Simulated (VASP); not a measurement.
Set up this calculation in VASP 6.6.1, as the native input.

* Task: single point
* Functional: PBE
* Potentials or basis: VASP PAW PBE potentials, release 64 (Al, As, Lu)
* Cutoff: 520 eV
* k mesh: 2 × 2 × 2
* Occupations: fermi-dirac, width 0.086 eV
* Spin: no spin polarisation
* Dipole correction: no
* Further INCAR settings: LREAL = Auto; ALGO = Normal; EDIFF = 1e-06; NBANDS = 90

The structure of LuAlAs2 lies in POSCAR:

```
LuAlAs2
1.0
    7.7736960000      0.0000000000      0.0000000000
    0.0000000000      7.7736960000      0.0000000000
    0.0000000000      0.0000000000      5.6257090000
Al As Lu
4 8 4
Direct
   -0.0063404846     -0.0129040292      0.0047339811
    0.0057500319      0.4974754608      0.0035695056
    0.4745725843     -0.0138549282      0.0026954825
    0.5100238033      0.5140998567     -0.0074872341
   -0.0112125558     -0.0010949746      0.4925519610
    0.2498407450      0.2449123300      0.0038857324
   -0.0027865767      0.4943837526      0.5090871213
    0.2455880703      0.7492744764      0.0010060954
    0.4957983950     -0.0061804578      0.5110511404
    0.7479774100      0.2596647721     -0.0028997234
    0.5009736681      0.5085414969      0.5098502251
    0.7492008949      0.7559929022     -0.0056248910
    0.2493924383      0.2493834336      0.4964202734
    0.2525292988      0.7485364748      0.4979471921
    0.7554459295      0.2558773845      0.4985208087
    0.7531036717      0.7462515900      0.5012589524
```

These files were run (other wordings do the same):

INCAR

```
ALGO = Normal ; EDIFF = 1E-6
ENCUT = 520 ; GGA = PE
ISIF = 2 ; ISMEAR = -1
LASPH = True ; LCHARG = False
LREAL = Auto ; LWAVE = False
NBANDS = 90 ; NELM = 60
PREC = Accurate ; SIGMA = 0.086
```

KPOINTS

```
k-points
0
Gamma
  2 2 2
```

Potentials or basis: VASP PAW PBE potentials, release 64 (Al, As, Lu).

Command:

```sh
$ cat potpaw_PBE.64/Al/POTCAR potpaw_PBE.64/As/POTCAR potpaw_PBE.64/Lu/POTCAR > POTCAR
$ mpirun -np 1 vasp_std > vasp.out
```

Results of the run:

```
Pressure               : 2.5 GPa
Largest force          : 0.958 eV/Å
Band gap on the k mesh : 0.05 eV
```

Caveat: the k points lie up to 0.56 Å⁻¹ apart; the atoms stand as in a frame of molecular dynamics; semilocal functionals underestimate gaps, and a narrow one can read as zero; spin-orbit coupling is left out, which moves the levels of the heavy elements.

Run time: 6.6 min on 1 thread of Intel(R) Xeon(R) Platinum 8488C (Sapphire Rapids) (shared host), peak memory 0.47 GiB.
